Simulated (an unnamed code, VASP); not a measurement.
## One calculation of WSO, two programs

```
W O S
1.0
     3.03695    0.00000    0.00000
    -1.51847    2.63008    0.00000
     0.00000    0.00000   30.21242
W O S
1 1 1
Direct
  0.33333 0.66667 0.30307
  0.66667 0.33333 0.34081
  0.66667 0.33333 0.24980
```

Change from the starting cell: hydrostatic strain +1.5%.

Alike in both runs: task single point; functional HSE06; k mesh 6 × 6 × 1; no spin polarisation.

|  | VASP | unnamed code |
| --- | --- | --- |
| version | VASP 6.6.1 | unnamed code |
| potentials or method | VASP PAW PBE potentials, release 64 (W_sv, O, S) | plane waves, PAW |
| plane-wave cutoff (eV) | 520 | 420 |
| occupations | gaussian, width 0.01 eV | fixed |
| valence electrons in the cell | 26 | 26 |

|  | VASP | unnamed code | unnamed code less VASP |
| --- | --- | --- | --- |
| gap on the k mesh at the Fermi level (eV) | 1.77 | 1.77 | +0.008 |
| rms of the force components (eV/Å) | 0.117 | 0.134 | +0.0162 |

Atom by atom the forces differ by 0.083 eV/Å (rms over components). The unnamed code's warnings: stress exchange threshold loose, stress scf threshold loose.

Neither program's run includes spin-orbit coupling.

How long it took:

- unnamed code: 88 s of wall time on 4 threads of an Arm Neoverse V1, started by `dft run input.yaml --threads 4 --pin off --max-ram 5529MiB --backend cpu --events-out ev --progress --plain --runs-dir out`.

Each run was timed once on a shared host, so it is rough. A time includes anything else that the run computed. The unnamed code was a development build. These times show the scale of the cost.
